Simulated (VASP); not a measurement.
# AgB2: relaxation of cell and atoms with PBEsol

AgB2:

```
Ag B
1.0
     3.00000    0.00000    0.00000
    -1.50000    2.59808    0.00000
     0.00000    0.00000    3.24000
Ag B
1 2
Direct
  0.00000 0.00000 0.00000
  0.66667 0.33333 0.50000
  0.33333 0.66667 0.50000
```

| Property | Result |
| --- | --- |
| Program | VASP 6.6.1 |
| Task | relaxation of cell and atoms |
| Functional | PBEsol |
| Potentials or basis | VASP PAW PBE potentials, release 64 (Ag, B) |
| Cutoff | 600 eV |
| k mesh | 10 × 10 × 8 |
| Occupations | fermi-dirac, width 0.05 eV |
| Spin | no spin polarisation |
| Target pressure | 20 GPa |
| Dipole correction | no |
| Further INCAR settings | ALGO = Normal; EDIFF = 1e-06; IBRION = 2; EDIFFG = -0.01; NSW = 60; ISIF = 3 |

```
Relaxed volume                                             : 9.33 Å³/atom
Relaxed cell                                               : a = 2.931 Å, b = 2.931 Å, c = 3.762 Å, α = 90.00°, β = 90.00°, γ = 120.00°
Space group after relaxing (to 0.1 Å)                      : P6/mmm (No. 191)
Energy change on relaxing (the run minimises the enthalpy) : -280.3 meV/atom
Ionic steps                                                : 10
Pressure after relaxing                                    : 20.1 GPa
Band gap on the k mesh                                     : zero (an odd number of electrons rules out a gap without spin polarisation)
```

Stress tensor (GPa, compression positive):
```
20.15  0.00  0.00
 0.00 20.15  0.00
 0.00  0.00 19.88
```

Step by step:
| step | energy change (eV) | largest force (eV/Å) | pressure (GPa) | volume (Å³) |
| --- | --- | --- | --- | --- |
| 1 | 0.0000 | 0.0000 | 46.78 | 25.25 |
| 2 | -0.8322 | 0.0000 | -2.50 | 30.70 |
| 3 | -0.6733 | 0.0000 | 13.79 | 28.26 |
| 4 | -0.8097 | 0.0000 | 17.93 | 28.01 |
| 5 | -0.8031 | 0.0000 | 23.01 | 27.72 |
| 6 | -0.8182 | 0.0000 | 21.41 | 27.81 |
| 7 | -0.8167 | 0.0000 | 21.62 | 27.80 |
| 8 | -0.8632 | 0.0000 | 18.48 | 28.17 |
| 9 | -0.8404 | 0.0000 | 20.10 | 27.98 |
| 10 | -0.8408 | 0.0000 | 20.06 | 27.98 |

Final structure:
```xyz
3
Lattice="2.9308 0.0000 0.0000 -1.4654 2.5382 0.0000 0.0000 0.0000 3.7615" Properties=species:S:1:pos:R:3 pbc="T T T"
Ag    0.0000    0.0000    3.7615
B     1.4654    0.8461    1.8808
B     0.0000    1.6921    1.8808
```

Levels at points of the mesh, in eV from the Fermi level:
```tsv
k point	band 4	band 5	band 6	band 7	band 8	band 9	band 10	band 11	band 12
(0.00, 0.00, 0.00)	-5.44	-4.26	-4.26	-4.21	1.33	1.33	2.48	7.42	7.42
(0.50, 0.00, 0.00)	-6.31	-4.60	-3.58	-2.67	-2.16	2.43	3.51	4.39	6.78
(0.00, 0.00, 0.50)	-5.24	-5.19	-4.50	-4.50	0.80	0.80	8.90	9.18	9.18
(0.50, 0.00, 0.50)	-5.62	-4.33	-3.57	-3.40	-2.23	-0.13	1.38	6.55	10.29
```

It took 89 s on 1 thread of Intel Xeon 8481C (shared host), peak memory 0.17 GiB.

Caveat: the cell is relaxed towards a set pressure, so the run minimises the enthalpy, not the energy; a cell axis changed by over 15 % at a fixed basis, so the end point is rough; the PAW data sets were made with another functional, which shifts forces and pressure a little; an odd number of electrons without spin polarisation forces a metal; a magnetic or distorted state may lie lower. Zero-point motion and thermal expansion aren't in these numbers.
